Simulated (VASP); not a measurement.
# LiPb: vibrations by perturbation theory with LDA

LiPb:

```xyz
2
Lattice="2.4506 1.4149 2.0010 -2.4506 1.4149 2.0010 0.0000 -2.8297 2.0010" Properties=species:S:1:pos:R:3 pbc="T T T"
Li    0.0000    0.0000    3.0015
Pb    0.0000    0.0000    0.0000
```

* Program: VASP 6.6.1
* Task: vibrations by perturbation theory
* Functional: LDA
* Potentials or basis: VASP PAW LDA potentials, release 64 (Li_sv, Pb_d)
* Cutoff: 520 eV
* k mesh: 12 × 12 × 12
* Occupations: fermi-dirac, width 0.15 eV
* Spin: no spin polarisation
* Dipole correction: no
* Further INCAR settings: ALGO = Normal; EDIFF = 1e-08; NBANDS = 16; IBRION = 8; NSW = 1

| Item | Value |
| --- | --- |
| Highest phonon frequency at Γ | 262 cm⁻¹ |

Phonon frequencies in cm⁻¹ (negative: imaginary):
| q point | frequencies |
| --- | --- |
| (0.000, 0.000, 0.000) | -1 -1 -1 260 260 262 |

Run time: 25 min on 1 thread of Intel(R) Xeon(R) Platinum 8488C (Sapphire Rapids) (shared host), peak memory 0.69 GiB.
